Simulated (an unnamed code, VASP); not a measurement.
## One calculation of TiH, two programs

```
CELL_PARAMETERS angstrom
2.94749 0.00000 0.00000
0.00000 2.94749 0.00000
0.00000 0.00000 4.56814
ATOMIC_POSITIONS crystal
Ti 0.50000 0.06785 0.50000
Ti 0.00000 0.50000 0.00000
H 0.00000 0.00000 0.25000
H 0.00000 0.00000 0.75000
```

Alike in both runs: task single point; functional LDA; k mesh 8 × 8 × 5; occupations fermi-dirac, width 0.1 eV; no spin polarisation.

|  | VASP | unnamed code |
| --- | --- | --- |
| version | VASP 6.6.1 | unnamed code |
| potentials or method | VASP PAW LDA potentials, release 64 (Ti_sv, H) | plane waves, PAW |
| plane-wave cutoff (eV) | 520 | 420 |
| valence electrons in the cell | 26 | 26 |

|  | VASP | unnamed code | unnamed code less VASP |
| --- | --- | --- | --- |
| rms of the force components (eV/Å) | 0.222 | 0.224 | +0.0016 |

LDA's correlation is that of Perdew and Zunger in VASP and of Perdew and Wang (1992) in the unnamed code. Atom by atom the forces differ by 0.002 eV/Å (rms over components).

Cost of the runs:

- unnamed code: 3.2 s of wall time on 1 thread of an Arm Neoverse V2.

Each time is that of a single run on a shared host, so it is rough. A time includes anything else that the run computed. The unnamed code was a development build. These times show the scale of the cost.
